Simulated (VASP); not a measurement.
# Co: single point with RPBE+D3(BJ)

Crystal: Co.

```
Co
1.0
     2.47056    0.00000    0.00000
    -1.23528    2.13957    0.00000
     0.00000    0.00000    8.08823
Co
4
Direct
  0.66667 0.33333 0.75000
  0.00000 0.00000 0.50000
  0.33333 0.66667 0.25000
  0.00000 0.00000 0.00000
```

```
Program             : VASP 6.6.1
Task                : single point
Functional          : RPBE
Dispersion          : D3(BJ)
Potentials or basis : VASP PAW PBE potentials, release 64 (Co)
Cutoff              : 520 eV
k mesh              : 12 × 12 × 4
Occupations         : fermi-dirac, width 0.05 eV
Spin                : collinear spin, ferromagnetic start
Starting moments    : [2.0, 2.0, 2.0, 2.0] μB
```

The pressure is -21.2 GPa and the net moment is 6.62 μB per cell. The site moments are Co +1.68, +1.66 (each value once) μB and the valence electrons inside the program's atomic spheres are Co 8.30. The dispersion energy per atom is -2.147 eV.

Stress tensor (GPa, compression positive):
```
-19.85   0.00   0.00
  0.00 -19.85   0.00
  0.00   0.00 -23.76
```

Levels at points of the mesh, in eV from the Fermi level:
Spin up:
| k point | band 20 | band 21 | band 22 | band 23 | band 24 | band 25 |
| --- | --- | --- | --- | --- | --- | --- |
| (0.00, 0.00, 0.00) | -1.25 | -1.25 | -0.86 | -0.86 | -0.29 | 6.24 |
| (0.50, 0.00, 0.00) | -0.59 | 0.27 | 1.39 | 2.48 | 3.12 | 7.05 |
| (0.00, 0.00, 0.50) | -1.72 | -1.03 | -1.03 | -1.03 | -1.03 | 9.25 |
| (0.50, 0.00, 0.50) | -0.62 | 1.23 | 1.23 | 2.82 | 2.82 | 7.40 |
Spin down:
| k point | band 12 | band 13 | band 14 | band 15 | band 16 | band 17 |
| --- | --- | --- | --- | --- | --- | --- |
| (0.00, 0.00, 0.00) | -0.84 | -0.84 | -0.80 | -0.80 | -0.39 | 0.09 |
| (0.50, 0.00, 0.00) | -0.08 | -0.04 | 0.48 | 1.22 | 1.24 | 1.25 |
| (0.00, 0.00, 0.50) | -1.04 | -0.94 | -0.94 | -0.94 | -0.94 | 0.27 |
| (0.50, 0.00, 0.50) | -0.83 | -0.24 | -0.24 | 0.84 | 0.84 | 1.23 |

It took 78 s on 1 thread of AMD EPYC 9R45 96-Core Processor (Zen 5) (shared host), peak memory 0.21 GiB.

Caveat: the cell stands under tension; the dispersion term is far too large for a dense solid, which distorts pressure and volume; the PAW data sets were made with another functional, which shifts forces and pressure a little.
